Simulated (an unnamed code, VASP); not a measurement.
# One calculation of Tc, two programs

```
Tc
1.0
     2.68407    0.00000    0.00000
    -1.34203    2.32447    0.00000
     0.00000    0.00000    4.30822
Tc
2
Cartesian
  0.0000 1.5496 1.0771
  1.3420 0.7748 3.2312
```

Change from the starting cell: volume scaled by 0.94.

Alike in both runs: task single point; functional LDA; k mesh 17 × 17 × 9; occupations fermi-dirac, width 0.08 eV; no spin polarisation.

```csv
,VASP,unnamed code
version,VASP 6.6.1,unnamed code
potentials or method,"VASP PAW LDA potentials, release 64 (Tc_pv), cutoff 520 eV","all-electron LAPW, scalar-relativistic"
```

The unnamed code gave:

```
pressure (GPa)                                                : 9.0
traceless stress, the component that is largest in VASP (GPa) : -1.09
```

Estimate VASP's values.

pressure (GPa): 9.1; traceless stress, the component that is largest in VASP (GPa): -1.11.

LDA's correlation is that of Perdew and Zunger in VASP and of Perdew and Wang (1992) in the unnamed code. The unnamed code ran all-electron here, and VASP with PAW potentials.

Cost of the runs:

|  | VASP | unnamed code |
| --- | --- | --- |
| wall time | not given | 43 s |
| run on | 1 core | 1 thread |
| processor | Intel Xeon 8259CL | Intel Xeon Platinum 8375C (Ice Lake) |
| launch command | `mpirun -np 1 vasp_std > vasp.out` | `dft run input.yaml --threads 1 --pin off --max-ram 3072MiB --backend cpu --events-out ev --progress --plain --runs-dir out` |

Each run was timed once on a shared host, so it is rough. A time includes anything else that the run computed. The unnamed code was a development build. These times show the scale of the cost.
